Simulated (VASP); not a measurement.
Input of a VASP 6.6.1 run:

File POSCAR:

```
Ta
1.0
    3.8615843961      0.0000000000      0.0000000000
   -1.9307921981      3.3442301859      0.0000000000
    0.0000000000      0.0000000000      4.3810967634
Ta
3
Direct
    0.2254000000      0.0000000000      0.3333333333
    0.0000000000      0.2254000000      0.6666666667
    0.7746000000      0.7746000000      0.0000000000
```

The input INCAR.step1:

```
ALGO = Normal
EDIFF = 1E-4
ENCUT = 600
GGA = PE
ISMEAR = 0
LASPH = T
LCHARG = F
LREAL = F
LWAVE = T
NELM = 100
PREC = Accurate
SIGMA = 0.1
```

INCAR.step2

```
ALGO = Normal
EDIFF = 1E-6
EDIFFG = -0.04
ENCUT = 600
IBRION = 2
ISIF = 3
ISMEAR = 0
ISTART = 1
LASPH = T
LCHARG = F
LMIXTAU = T
LREAL = F
LWAVE = F
METAGGA = R2SCAN
NELM = 100
NSW = 90
PREC = Accurate
SIGMA = 0.1
```

Contents of KPOINTS:

```
k-points
0
Gamma
  6 6 4
```

Potentials or basis: VASP PAW PBE potentials, release 64 (Ta_pv).

Launch:

```console
$ cat potpaw_PBE.64/Ta_pv/POTCAR > POTCAR
$ cp INCAR.step1 INCAR
$ mpirun -np 1 vasp_std > vasp.out
$ cp INCAR.step2 INCAR
$ mpirun -np 1 vasp_std > vasp.out
```

Predict the band gap on the k mesh.

zero (an odd number of electrons rules out a gap without spin polarisation).

Estimate the relaxed cell.

a = 2.986 Å, b = 2.986 Å, c = 7.227 Å, α = 90.00°, β = 90.00°, γ = 120.00°.

Predict the relaxed volume.

18.60 Å³/atom.

Estimate the space group after relaxing (to 0.1 Å).

P3_121 (No. 152).

Final structure:
```xyz
3
Lattice="2.9862 0.0000 0.0000 -1.4931 2.5862 0.0000 0.0000 0.0000 7.2270" Properties=species:S:1:pos:R:3 pbc="T T T"
Ta   -0.5350    2.5862    2.4090
Ta    2.5072    0.8297    4.8180
Ta    1.0141    1.7564    0.0000
```

Caveat: a cell axis changed by over 15 % at a fixed basis, so the end point is rough; the PAW data sets were made with another functional, which shifts forces and pressure a little; spin-orbit coupling is left out, which moves the levels of the heavy elements.

The r2SCAN cell relaxation behind this (3 atoms in its input) took 20 min (wall time) on one MPI rank of Intel Xeon 6975P-C (Granite Rapids). The host was shared with other jobs.
